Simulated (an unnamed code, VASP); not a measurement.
## One calculation of Au, two programs

The input POSCAR:

```
Au
1.0
    0.0000000000      1.9841350000      1.9841350000
    1.9841350000      0.0000000000      1.9841350000
    1.9841350000      1.9841350000      0.0000000000
Au
1
Direct
    0.0000000000      0.0000000000      0.0000000000
```

Contents of INCAR.step1:

```
SYSTEM = Au
  PREC = Accurate
  ENCUT = 520
  ISMEAR = 0
  SIGMA = 0.15
  LREAL = .FALSE.
  LASPH = .TRUE.
  NELM = 100
  NBANDS = 12
  GGA = PE
  ALGO = Normal
  EDIFF = 1E-4
  LWAVE = .TRUE.
  LCHARG = .FALSE.
```

Contents of INCAR.step2:

```
SYSTEM = Au
  PREC = Accurate
  ENCUT = 520
  EDIFF = 1E-7
  ISMEAR = 0
  SIGMA = 0.15
  LREAL = .FALSE.
  LASPH = .TRUE.
  NELM = 100
  ALGO = Normal
  ISIF = 2
  LWAVE = .FALSE.
  LCHARG = .FALSE.
  METAGGA = R2SCAN
  LMIXTAU = .TRUE.
  NBANDS = 12
  ISTART = 1
```

Contents of KPOINTS:

```
regular mesh
0
G
  20 20 20
  0 0 0
```

Input for the unnamed code:

```yaml
crystal:
  lattice:
    - [0.0, 1.984135, 1.984135]
    - [1.984135, 0.0, 1.984135]
    - [1.984135, 1.984135, 0.0]
  atoms:
    - { symbol: Au, position: [0.0, 0.0, 0.0] }
basis:
  ecutwfc: 500
kpoints:
  mp_grid: { grid: [20, 20, 20] }
hamiltonian:
  xc: r2scan
scf:
  occupations: { method: gaussian, width: 0.15 }
output:
  forces: true
  stress: true
  eigenvalues: true
  write_density: true
  write_potential: true
  elf: true
  volumetric_format: npy
```

Change from the starting cell: strain -0.030 along x and y, -0.030 along z, atoms carried along.

Alike in both runs: task single point; functional r2SCAN; k mesh 20 × 20 × 20; occupations gaussian, width 0.15 eV; no spin polarisation.

|  | VASP | unnamed code |
| --- | --- | --- |
| version | VASP 6.6.1 | unnamed code |
| potentials or method | VASP PAW PBE potentials, release 64 (Au) | scalar-relativistic, plane waves, PAW |
| plane-wave cutoff (eV) | 520 | 500 |
| valence electrons in the cell | 11 | 19 |

|  | VASP | unnamed code | unnamed code less VASP |
| --- | --- | --- | --- |
| gap on the k mesh at the Fermi level (eV) | none | none | - |
| pressure (GPa) | 25.7 | 25.1 | -0.66 |

VASP's potentials were made for PBE, not for r2SCAN. A gap of «none» marks a metal or a gap that the smearing closes. VASP's potentials hold 11 valence electrons a cell and the unnamed code's 19, so a difference there can come from the potentials and not from the codes.

Neither program's run includes spin-orbit coupling.

Cost of the runs:

|  | unnamed code | VASP |
| --- | --- | --- |
| wall time | 18 s | not given |
| run on | 1 thread | 1 core |
| processor | Intel Xeon at 2.5 GHz (Skylake/Cascade Lake) | Intel Xeon 8259CL |
| launch command | `dft run input.yaml --threads 1 --pin off --max-ram 2560MiB --backend cpu --events-out ev --progress --plain --runs-dir out` | `mpirun -np 1 vasp_std > vasp.out` |

Each time is that of a single run on a host shared with other jobs, which can slow it. A run may also have computed things that aren't shown. The unnamed code was a development build. These times show the scale of the cost.
